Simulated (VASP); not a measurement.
The system is Co.

```
Co
1.0
     0.00000    2.42935    2.42935
     2.42935    0.00000    2.42935
     2.42935    2.42935    0.00000
Co
2
Direct
  0.12500 0.12500 0.12500
  0.87500 0.87500 0.87500
```

This cell differs from its parent crystal: volume scaled by 0.96.

Base run:

```yaml
Program: VASP 6.6.1
Functional: PBE
Potentials_or_basis: VASP PAW PBE potentials, release 64 (Co_sv)
Cutoff: 600 eV
k_mesh: 12 × 12 × 12
Occupations: fermi-dirac, width 0.1 eV
Spin: no spin polarisation
```

Its results: band gap on the k mesh zero (band 17 reaches 8.60 eV, above the bottom of band 18 at 7.81 eV); pressure 3.1 GPa.

Problem. The run is repeated on the same cell with these changes: potentials or basis from VASP PAW PBE potentials, release 64 (Co_sv) to VASP PAW PBE potentials, release 64 (Co); cutoff from 600 eV to 520 eV; further incar settings from ALGO = Normal; EDIFF = 1e-06; NBANDS = 24 to ALGO = Normal; EDIFF = 1e-07; NBANDS = 16; valence electrons from 34 to 18. What comes out?

Solution. Band gap on the k mesh zero (band 9 reaches 7.26 eV, above the bottom of band 10 at 6.48 eV); pressure 4.5 GPa.

Caveats: the run has no spin polarisation.

Time and hardware: of two timed runs behind this (PBE single point; inputs of 2 atoms), the shorter needed 24 s of wall time and the longer 25 s, on one MPI rank of Intel Xeon 6975P-C (Granite Rapids). Launch command: `mpirun -np 1 vasp_std > vasp.out`. The hosts were shared with other jobs.
